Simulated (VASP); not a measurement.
# NaCl (Fm-3m) in VASP: further runs

NaCl is run at these levels: PBEsol; tasks: single point, relaxation of cell and atoms.

Program: VASP 6.6.1. These are calculated values, not measurements. Logs are shortened: lines on timing, memory, paths and dates and some standing lists are left out, and cuts for length are marked.

### Step 1. The cell of the first run

It takes space group Fm-3m (No. 225, cubic). Conventional cell: a = 4.861 Å, b = 4.861 Å, c = 4.861 Å, α = 90.00°, β = 90.00°, γ = 90.00°. Na (site symmetry m-3m) has 6 Cl at 2.43 Å within 3.2 Å. Cl (site symmetry m-3m) has 6 Na at 2.43 Å within 3.2 Å.

### Step 2. Single point, PBEsol

INCAR reads:

```
SYSTEM = NaCl
ALGO     = Normal         ! electronic algorithm
EDIFF    = 1E-6           ! SCF threshold, eV
ENCUT    = 500            ! plane-wave cutoff, eV
GGA      = PS             ! functional
GGA_COMPAT= .FALSE.      
ISIF     = 2              ! what is computed and relaxed
ISMEAR   = 0              ! smearing method
LASPH    = .TRUE.         ! aspherical terms in the spheres
LCHARG   = .TRUE.         ! write CHGCAR
LELF     = .TRUE.         ! ELF
LREAL    = .FALSE.        ! projectors in reciprocal space
LVHAR    = .TRUE.       
LWAVE    = .FALSE.        ! write WAVECAR
NBANDS   = 14             ! bands
NELM     = 120            ! most SCF steps
PREC     = Accurate       ! precision mode
SIGMA    = 0.02           ! smearing width, eV
```

KPOINTS reads:

```
k-points
0
G
  12 12 12
  0 0 0
```

POSCAR reads:

```
NaCl
1.0
    0.0000000000      2.4306766170      2.4306766170
    2.4306766170      0.0000000000      2.4306766170
    2.4306766170      2.4306766170      0.0000000000
Na Cl
1 1
Direct
    0.0000000000      0.0000000000      0.0000000000
    0.5000000000      0.5000000000      0.5000000000
```

Potentials or basis: VASP PAW PBE potentials, release 64 (Na_pv, Cl).

Run with:

```bash
> cat potpaw_PBE.64/Na_pv/POTCAR potpaw_PBE.64/Cl/POTCAR > POTCAR
> mpirun -np 1 vasp_std > vasp.out
```

OUTCAR:

```text
SYSTEM = NaCl
   EDIFF = 1E-6
   ENCUT = 500
   GGA = PS
   ISIF = 2
   ISMEAR = 0
   LASPH = .TRUE.
   LREAL = .FALSE.
   NELM = 120
   PREC = Accurate

 ion  position               nearest neighbor table
   1  0.000  0.000  0.000-   2 2.43   2 2.43   2 2.43   2 2.43   2 2.43   2 2.43
   2  0.500  0.500  0.500-   1 2.43   1 2.43   1 2.43   1 2.43   1 2.43   1 2.43

  LATTYP: Found a face centered cubic cell.
 ALAT       =     4.8613532340

  Lattice vectors:

 A1 = (   0.0000000000,   2.4306766170,   2.4306766170)
 A2 = (   2.4306766170,   0.0000000000,   2.4306766170)
 A3 = (   2.4306766170,   2.4306766170,   0.0000000000)

Analysis of symmetry for initial positions (statically):
=====================================================================
 Subroutine PRICEL returns:
 Original cell was already a primitive cell.

 Routine SETGRP: Setting up the symmetry group for a
 face centered cubic supercell.

 Subroutine GETGRP returns: Found 48 space group operations
 (whereof 48 operations were pure point group operations)
 out of a pool of 48 trial point group operations.

The static configuration has the point symmetry O_h .

Analysis of symmetry for dynamics (positions and initial velocities):
=====================================================================
 Subroutine PRICEL returns:
 Original cell was already a primitive cell.

 Routine SETGRP: Setting up the symmetry group for a
 face centered cubic supercell.

 Subroutine GETGRP returns: Found 48 space group operations
 (whereof 48 operations were pure point group operations)
 out of a pool of 48 trial point group operations.

The dynamic configuration has the point symmetry O_h .

 Subroutine INISYM returns: Found 48 space group operations
 (whereof 48 operations are pure point group operations),
 and found     1 'primitive' translations

----------------------------------------------------------------------------------------

                                     Primitive cell

  volume of cell :      28.7218

  direct lattice vectors                    reciprocal lattice vectors
     0.000000000  2.430676617  2.430676617    -0.205704040  0.205704040  0.205704040
     2.430676617  0.000000000  2.430676617     0.205704040 -0.205704040  0.205704040
     2.430676617  2.430676617  0.000000000     0.205704040  0.205704040 -0.205704040

  length of vectors
     3.437495838  3.437495838  3.437495838     0.356289849  0.356289849  0.356289849

  position of ions in fractional coordinates (direct lattice)
     0.000000000  0.000000000  0.000000000
     0.500000000  0.500000000  0.500000000

  ion indices of the primitive-cell ions
   primitive index   ion index
                 1           1
                 2           2

----------------------------------------------------------------------------------------

 KPOINTS: k-points

Automatic generation of k-mesh.
 Grid dimensions read from file:
 generate k-points for:   12   12   12

 Generating k-lattice:

  Cartesian coordinates                     Fractional coordinates (reciprocal lattice)
    -0.017142003  0.017142003  0.017142003     0.083333333  0.000000000  0.000000000
     0.017142003 -0.017142003  0.017142003     0.000000000  0.083333333  0.000000000
     0.017142003  0.017142003 -0.017142003     0.000000000  0.000000000  0.083333333

  Length of vectors
     0.029690821  0.029690821  0.029690821

  Shift w.r.t. Gamma in fractional coordinates (k-lattice)
     0.000000000  0.000000000  0.000000000

 Subroutine IBZKPT returns following result:
 ===========================================

 Found     72 irreducible k-points:

 Following reciprocal coordinates:
            Coordinates               Weight
  0.000000  0.000000  0.000000      1.000000
  0.083333  0.000000  0.000000      8.000000
  0.166667  0.000000  0.000000      8.000000
  0.250000  0.000000  0.000000      8.000000
  0.333333  0.000000  0.000000      8.000000
  0.416667  0.000000  0.000000      8.000000
[... 16 lines left out ...]
  0.500000  0.166667  0.000000     24.000000
 -0.416667  0.166667  0.000000     24.000000
 [... further k-points ...]
   k-points           NKPTS =     72   k-points in BZ     NKDIM =     72   number of bands    NBANDS=     14
   number of dos      NEDOS =    301   number of ions     NIONS =      2
   total plane-waves  NPLWV =  21952
   dimension x,y,z NGX =    28 NGY =   28 NGZ =   28
   dimension x,y,z NGXF=    56 NGYF=   56 NGZF=   56
   ions per type =               1   1
   NGX,Y,Z   is equivalent  to a cutoff of  13.54, 13.54, 13.54 a.u.
   NGXF,Y,Z  is equivalent  to a cutoff of  27.08, 27.08, 27.08 a.u.
 SYSTEM =  NaCl
   PREC   = accura    normal or accurate (medium, high low for compatibility)
   ISTART =      0    job   : 0-new  1-cont  2-samecut
   ICHARG =      2    charge: 1-file 2-atom 10-const
   ISPIN  =      1    spin polarized calculation?
   LNONCOLLINEAR =      F non collinear calculations
   LSORBIT =      F    spin-orbit coupling
   LASPH  =      T    aspherical Exc in radial PAW
   ENCUT  =  500.0 eV  36.75 Ry    6.06 a.u.   6.27  6.27  6.27*2*pi/ulx,y,z
   NELM   =    120;   NELMIN=  2; NELMDL= -5     # of ELM steps
   EDIFF  = 0.1E-05   stopping-criterion for ELM
   LREAL  =      F    real-space projection
   EDIFFG = 0.1E-04   stopping-criterion for IOM
   NSW    =      0    number of steps for IOM
   IBRION =     -1    ionic relax: 0-MD 1-quasi-New 2-CG
   NFREE  =      0    steps in history (QN), initial steepest desc. (CG)
   ISIF   =      2    stress and relaxation
   ISYM   =      2    0-nonsym 1-usesym 2-fastsym
   POTIM  = 0.5000    time-step for ionic-motion
   TEBEG  =    0.0;   TEEND  =   0.0 temperature during run
   PSTRESS=    0.0 pullay stress
   NELECT =      14.0000    total number of electrons
   NUPDOWN=      -1.0000    fix difference up-down
   EMIN   =  10.00;   EMAX   =-10.00  energy-range for DOS
   EFERMI =   0.00;   METHOD = LEGACY
   ISMEAR =     0;   SIGMA  =   0.02  broadening in eV -4-tet -1-fermi 0-gaus
   EFERMI_NEDOS =   21; number of points for ismear=-14 and -15
   IALGO  =     38    algorithm
   IMIX   =      4    mixing-type and parameters
     AMIX     =   0.40;   BMIX     =  1.00
     AMIX_MAG =   1.60;   BMIX_MAG =  1.00
  volume/ion in A,a.u.               =      14.36        96.91
  Fermi-wavevector in a.u.,A,eV,Ry     =   1.288389  2.434702 22.584938  1.659946
  Thomas-Fermi vector in A             =   2.420346
   LORBIT       =      0    0 simple, 1 ext, 2 COOP (PROOUT), +10 PAW based schemes
   GGA     = PS    functional components
   LHFCALC =     F    Hartree Fock is set to
   AEXX    =    0.0000 exact exchange contribution
   IVDW    =     0    specifies the selected vdW correction
   LEPSILON=     F    determine dielectric tensor
   LRPA    =     F    only Hartree local field effects (RPA)
 non-spin polarized calculation
 Gauss-broadening in eV      SIGMA  =   0.02
  energy-cutoff  :      500.00
  volume of cell :       28.72
 maximum number of plane-waves:       745
 NGX is ok and might be reduce to    28

 number of electron      14.0000007 magnetization

 Free energy of the ion-electron system (eV)
  ---------------------------------------------------
  ext. energy  EPLUGINS =         0.00000000
  ---------------------------------------------------
  free energy    TOTEN  =        -6.02724956 eV

  energy without entropy =       -6.02724956  energy(sigma->0) =       -6.02724956

 E-fermi :   2.8846     XC(G=0): -10.4514

 val. band max:        2.7578282216   @ k =   0.0000   0.0000   0.0000
 cond. band min:       9.6758861651   @ k =   0.5000   0.5000   0.0000
 fundamental gap:      6.9180579435
 Fermi energy:         2.8845919754

 k-point     1 :       0.0000    0.0000    0.0000
  band No.  band energies     occupation
      1     -17.5896      2.00000
      2     -17.5896      2.00000
      3     -17.5896      2.00000
      4     -11.4785      2.00000
      5       2.7578      2.00000
      6       2.7578      2.00000
      7       2.7578      2.00000
      8      10.0232      0.00000
      9      13.7882      0.00000
     10      13.7882      0.00000
     11      13.7882      0.00000
     12      16.7400      0.00000
     13      16.7400      0.00000
     14      18.8225      0.00000

 k-point     2 :       0.0833    0.0000    0.0000
  band No.  band energies     occupation
      1     -17.6065      2.00000
      2     -17.5903      2.00000
      3     -17.5903      2.00000
      4     -11.4053      2.00000
      5       2.4159      2.00000
      6       2.7070      2.00000
      7       2.7070      2.00000
      8      10.3501      0.00000
      9      13.5155      0.00000
     10      13.9459      0.00000
     11      13.9459      0.00000
     12      16.6808      0.00000
     13      16.6808      0.00000
     14      19.5271      0.00000

 k-point     3 :       0.1667    0.0000    0.0000
  band No.  band energies     occupation
      1     -17.6514      2.00000
      2     -17.5922      2.00000
      3     -17.5922      2.00000
      4     -11.2004      2.00000
      5       1.5922      2.00000
      6       2.5727      2.00000
      7       2.5727      2.00000
      8      10.9256      0.00000
      9      13.3058      0.00000
     10      14.3165      0.00000
     11      14.3165      0.00000
     12      16.6631      0.00000
     13      16.6631      0.00000
     14      21.0430      0.00000
[... 324 lines left out ...]
 k-point    23 :       0.5000    0.1667    0.0000
  band No.  band energies     occupation
      1     -17.7831      2.00000
      2     -17.6233      2.00000
      3     -17.6100      2.00000
      4     -10.2596      2.00000
      5      -0.6947      2.00000
      6       1.4733      2.00000
      7       1.9367      2.00000
      8      11.2289      0.00000
      9      13.7447      0.00000
     10      15.3509      0.00000
     11      15.4038      0.00000
     12      20.2284      0.00000
     13      20.8249      0.00000
     14      22.9721      0.00000

 k-point    24 :      -0.4167    0.1667    0.0000
  band No.  band energies     occupation
      1     -17.7869      2.00000
      2     -17.6292      2.00000
      3     -17.6057      2.00000
      4     -10.2285      2.00000
      5      -0.7425      2.00000
      6       1.3695      2.00000
      7       1.9741      2.00000
      8      11.3564      0.00000
      9      13.6514      0.00000
     10      15.2634      0.00000
     11      15.9538      0.00000
     12      19.4471      0.00000
     13      20.8104      0.00000
     14      22.8658      0.00000

 [... further k-points ...]

------------------------ aborting loop because EDIFF is reached ----------------------------------------

  FORCE on cell =-STRESS in cart. coord.  units (eV):
  Direction    XX          YY          ZZ          XY          YZ          ZX
  --------------------------------------------------------------------------------------
  -------------------------------------------------------------------------------------
  Total        5.4554957      5.4554957      5.4554957      0.0000000     -0.0000000      0.0000000
  in kB      304.3219362    304.3219362    304.3219362      0.0000000     -0.0000000      0.0000000
  external PRESSURE =     304.3219362 kB  Pullay stress =       0.0000000 kB

 VOLUME and BASIS-vectors are now :
 -----------------------------------------------------------------------------
  energy-cutoff  :      500.00
  volume of cell :       28.72
      direct lattice vectors                 reciprocal lattice vectors
     0.000000000  2.430676617  2.430676617    -0.205704040  0.205704040  0.205704040
     2.430676617  0.000000000  2.430676617     0.205704040 -0.205704040  0.205704040
     2.430676617  2.430676617  0.000000000     0.205704040  0.205704040 -0.205704040

 POSITION                                       TOTAL-FORCE (eV/Angst)
 -----------------------------------------------------------------------------------
      0.00000      0.00000      0.00000         0.000000      0.000000     -0.000000
      2.43068      2.43068      2.43068         0.000000     -0.000000      0.000000
 -----------------------------------------------------------------------------------
    total drift:                                0.000000      0.000000      0.000000

  FREE ENERGIE OF THE ION-ELECTRON SYSTEM (eV)
  ---------------------------------------------------
  free  energy   TOTEN  =        -6.0272495580 eV

  energy  without entropy=       -6.0272495580  energy(sigma->0) =       -6.02724956
```

Wall time 29 s (1 thread of Intel Xeon (Emerald Rapids), shared host); peak memory 0.16 GiB.

Results:

```yaml
Free_energy: -6.0272 eV
Pressure: 30.4 GPa
Band_gap_on_the_k_mesh: 6.92 eV (least direct gap 7.27 eV)
```

Levels at points of the mesh, in eV from the valence-band top:
| k point | band 4 | band 5 | band 6 | band 7 | band 8 | band 9 | band 10 | band 11 |
| --- | --- | --- | --- | --- | --- | --- | --- | --- |
| (0.00, 0.00, 0.00) | -14.24 | 0.00 | 0.00 | 0.00 | 7.27 | 11.03 | 11.03 | 11.03 |
| (0.50, 0.00, 0.00) | -13.01 | -3.83 | -0.68 | -0.68 | 7.64 | 11.71 | 11.71 | 14.48 |
| (0.50, 0.50, 0.00) | -13.03 | -3.27 | -1.20 | -1.20 | 6.92 | 8.59 | 14.81 | 16.74 |

Caveat: the cell stands under pressure; the PAW data sets were made with another functional, which shifts forces and pressure a little.

### Step 3. Relaxation of cell and atoms, PBEsol, target pressure 30 GPa, at which the enthalpy is minimised

INCAR reads:

```
SYSTEM = NaCl
ALGO = Normal
EDIFF = 1E-7
EDIFFG = -0.002
ENCUT = 500
GGA = PS
GGA_COMPAT = .False.
IBRION = 2
ISIF = 3
ISMEAR = 0
LASPH = .True.
LCHARG = .False.
LREAL = .False.
LWAVE = .False.
NELM = 120
NELMIN = 4
NSW = 100
PREC = Accurate
PSTRESS = 300.0
SIGMA = 0.02
```

KPOINTS reads:

```
k-points
0
Gamma
  12 12 12
  0 0 0
```

POSCAR is that of step 2.

Potentials or basis: VASP PAW PBE potentials, release 64 (Na_pv, Cl).

Run with:

```bash
> cat potpaw_PBE.64/Na_pv/POTCAR potpaw_PBE.64/Cl/POTCAR > POTCAR
> mpirun -np 1 vasp_std > vasp.out
```

Run time: 31 s. Hardware: 1 thread of Intel Xeon (Emerald Rapids), shared host; peak memory 0.16 GiB.

It converged, with:

- Free energy: -6.0421 eV
- Relaxed volume: 14.40 Å³/atom
- Relaxed cell: a = 3.441 Å, b = 3.441 Å, c = 3.441 Å, α = 60.00°, β = 60.00°, γ = 60.00°
- Space group after relaxing (to 0.1 Å): Fm-3m (No. 225)
- Energy change on relaxing (the run minimises the enthalpy): -7.4 meV/atom
- Ionic steps: 3
- Pressure after relaxing: 30.0 GPa
- Band gap on the k mesh: 6.93 eV (least direct gap 7.25 eV)

Step by step:
```tsv
step	energy change (eV)	largest force (eV/Å)	pressure (GPa)	volume (Å³)
1	0.0000	0.0000	30.39	28.72
2	-0.0275	0.0000	29.67	28.87
3	-0.0148	0.0000	30.01	28.80
```

Final structure:
```xyz
2
Lattice="0.0000 2.4329 2.4329 2.4329 0.0000 2.4329 2.4329 2.4329 0.0000" Properties=species:S:1:pos:R:3 pbc="T T T"
Na    0.0000    0.0000    0.0000
Cl    2.4329    2.4329    2.4329
```

Levels at points of the mesh, in eV from the valence-band top:
| k point | band 5 | band 6 | band 7 | band 8 | band 9 | band 10 |
| --- | --- | --- | --- | --- | --- | --- |
| (0.00, 0.00, 0.00) | 0.00 | 0.00 | 0.00 | 7.25 | 11.03 | 11.03 |
| (0.50, 0.00, 0.00) | -3.82 | -0.67 | -0.67 | 7.63 | 11.70 | 11.70 |
| (0.50, 0.50, 0.00) | -3.26 | -1.19 | -1.19 | 6.93 | 8.58 | 14.79 |

Caveat: the cell is relaxed towards a set pressure, so the run minimises the enthalpy, not the energy; the PAW data sets were made with another functional, which shifts forces and pressure a little. A k mesh can miss the band edges.

### Step 4. Single point, PBEsol

This run uses another cell than the first one, of 18.32 Å³/atom.

INCAR reads:

```
SYSTEM = NaCl
PREC     = Accurate       ! precision mode
ENCUT    = 500            ! plane-wave cutoff, eV
EDIFF    = 1E-6           ! SCF threshold, eV
ISMEAR   = 0              ! smearing method
SIGMA    = 0.02           ! smearing width, eV
LREAL    = .False.        ! projectors in reciprocal space
LASPH    = .True.         ! aspherical terms in the spheres
NELM     = 120            ! most SCF steps
ALGO     = Normal         ! electronic algorithm
ISIF     = 2              ! what is computed and relaxed
LWAVE    = .False.        ! write WAVECAR
LCHARG   = .False.        ! write CHGCAR
GGA      = PS             ! functional
NBANDS   = 14             ! bands
GGA_COMPAT= .False.
```

KPOINTS reads:

```
regular mesh
0
Gamma
  18 18 18
  0 0 0
```

POSCAR reads:

```
NaCl
1.0
    0.0000000000      2.6361868276      2.6361868276
    2.6361868276      0.0000000000      2.6361868276
    2.6361868276      2.6361868276      0.0000000000
Na Cl
1 1
Direct
    0.0000000000      0.0000000000      0.0000000000
    0.5000000000      0.5000000000      0.5000000000
```

Run with:

```bash
> cat potpaw_PBE.64/Na_pv/POTCAR potpaw_PBE.64/Cl/POTCAR > POTCAR
> mpirun -np 1 vasp_std > vasp.out
```

It took 53 s on 1 thread of Intel Xeon 8481C, shared host; peak memory 0.21 GiB.

Results (log left out):

```yaml
Free_energy: -6.8549 eV
Pressure: 7.3 GPa
Band_gap_on_the_k_mesh: 5.80 eV
```

Levels at points of the mesh, in eV from the valence-band top:
```csv
k point,band 3,band 4,band 5,band 6,band 7,band 8,band 9,band 10,band 11,band 12
"(0.00, 0.00, 0.00)",-20.37,-13.21,0.00,0.00,0.00,5.80,11.12,11.12,11.12,13.64
"(0.50, 0.00, 0.00)",-20.37,-12.58,-2.69,-0.41,-0.41,7.38,11.30,11.30,12.21,16.20
"(0.50, 0.50, 0.00)",-20.39,-12.54,-2.32,-0.84,-0.84,7.60,7.98,12.65,15.97,16.51
```

Caveat: the cell stands under pressure; the PAW data sets were made with another functional, which shifts forces and pressure a little.

### Step 5. Overview

```csv
task,cell,k mesh,gap on the mesh (eV),pressure (GPa)
single point,"a = 3.437 Å, angles 60.0°, 2 atoms",12 × 12 × 12,6.92,30.4
relaxation of cell and atoms,"relaxed to 30 GPa from a = 3.437 Å, angles 60.0°, 2 atoms",12 × 12 × 12,6.93,30.0
single point,"a = 3.728 Å, angles 60.0°, 2 atoms",18 × 18 × 18,5.80,7.3
```

Alike in all rows: level PBEsol; potentials or basis VASP PAW PBE potentials, release 64 (Na_pv, Cl); no spin polarisation; cutoff (eV) 500; smearing gaussian 0.02 eV.

Caveats: the PAW data sets were made with another functional, which shifts forces and pressure a little; the cell stands under pressure (at least some runs); the cell is relaxed towards a set pressure, so the run minimises the enthalpy, not the energy (at least some runs).

Total energies depend on the potentials used, so only differences within one code and one set of settings carry meaning.
